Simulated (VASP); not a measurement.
Crystal: Be.

```xyz
2
Lattice="2.2853 0.0000 0.0000 -1.1426 1.9791 0.0000 0.0000 0.0000 3.5842" Properties=species:S:1:pos:R:3 pbc="T T T"
Be    0.0000    1.3194    0.8961
Be    1.1427    0.6597    2.6882
```

```yaml
Program: VASP 6.6.1
Task: relaxation of cell and atoms
Functional: LDA
Potentials_or_basis: VASP PAW LDA potentials, release 64 (Be)
Cutoff: 600 eV
k_mesh: 9 × 9 × 5
Occupations: fermi-dirac, width 0.05 eV
Spin: no spin polarisation
```

At the start: pressure -8.0 GPa; volume 8.11 Å³/atom.

How do energy, volume and symmetry change on relaxing?

Over 5 steps the energy falls by 14.1 meV/atom and the volume is 7.57 Å³/atom (-6.6 %); space group P6_3/mmc (No. 194, to 0.1 Å) before and after.

Step by step:
```csv
step,energy change (eV),largest force (eV/Å),pressure (GPa),volume (Å³)
1,0.0000,0.0000,-7.97,16.21
2,-0.0277,0.0000,-1.04,15.28
3,-0.0281,0.0000,-0.13,15.18
4,-0.0281,0.0000,0.05,15.16
5,-0.0282,0.0000,0.14,15.14
```

Final structure:
```
CELL_PARAMETERS angstrom
2.23869 0.00000 0.00000
-1.11934 1.93876 0.00000
0.00000 0.00000 3.48858
ATOMIC_POSITIONS crystal
Be 0.33333 0.66667 0.25000
Be 0.66667 0.33333 0.75000
```

Timing: the LDA cell relaxation behind this (2 atoms in its input) took 11 s of wall time on one MPI rank of Intel Xeon 8481C. Launch command: `mpirun -np 1 vasp_std > vasp.out`. The host was shared with other jobs.
